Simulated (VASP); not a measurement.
**Si2W: single point with PBE**

Crystal: Si2W.

```xyz
9
Lattice="4.6140 0.0000 0.0000 -2.3070 3.9958 0.0000 0.0000 0.0000 6.6464" Properties=species:S:1:pos:R:3 pbc="T T T"
Si    2.3070    2.6879    3.3232
Si   -1.1743    3.3419    5.5386
Si    1.1743    3.3419    1.1077
Si    0.0000    1.3079    3.3232
Si    3.4813    0.6540    5.5386
Si    1.1327    0.6540    1.1077
W    -1.1535    1.9979    1.1077
W     1.1535    1.9979    5.5386
W     2.3070    0.0000    3.3232
```

```json
{
 "Program": "VASP 6.6.1",
 "Task": "single point",
 "Functional": "PBE",
 "Potentials or basis": "VASP PAW PBE potentials, release 64 (Si, W_sv)",
 "Cutoff": "520 eV",
 "k mesh": "6 × 6 × 4",
 "Occupations": "gaussian, width 0.2 eV",
 "Spin": "no spin polarisation"
}
```

- Pressure: 0.1 GPa
- Largest force: 0.009 eV/Å
- Band gap on the k mesh: 0.01 eV (least direct gap 0.64 eV)

Forces in eV/Å, atoms in the order of the input:
```
Si   0.000  0.009  0.000
Si  -0.008  0.005  0.000
Si   0.008  0.005  0.000
Si   0.000 -0.009  0.000
Si   0.008 -0.005  0.000
Si  -0.008 -0.005  0.000
W    0.000  0.000  0.000
W    0.000  0.000  0.000
W    0.000  0.000  0.000
```

Stress tensor (GPa, compression positive):
```
0.14 0.00 0.00
0.00 0.14 0.00
0.00 0.00 0.05
```

Levels at points of the mesh, in eV from the valence-band top:
```tsv
k point	band 30	band 31	band 32	band 33	band 34	band 35	band 36	band 37
(0.00, 0.00, 0.00)	-3.39	-3.05	-2.61	-0.95	2.20	2.20	2.26	2.30
(0.50, 0.00, 0.00)	-2.29	-1.66	-1.19	-0.66	0.01	0.79	0.88	0.96
(0.00, 0.00, 0.50)	-2.76	-2.63	-0.74	-0.74	1.75	1.99	1.99	2.23
(0.50, 0.00, 0.50)	-2.98	-2.10	-1.28	0.00	0.64	1.03	1.23	1.42
```

It took 64 s on 1 thread of Intel(R) Xeon(R) 6975P-C (Granite Rapids), on a shared host, peak memory 0.28 GiB.

Caveat: spin-orbit coupling is left out, which moves the levels of the heavy elements. A k mesh can miss the band edges.
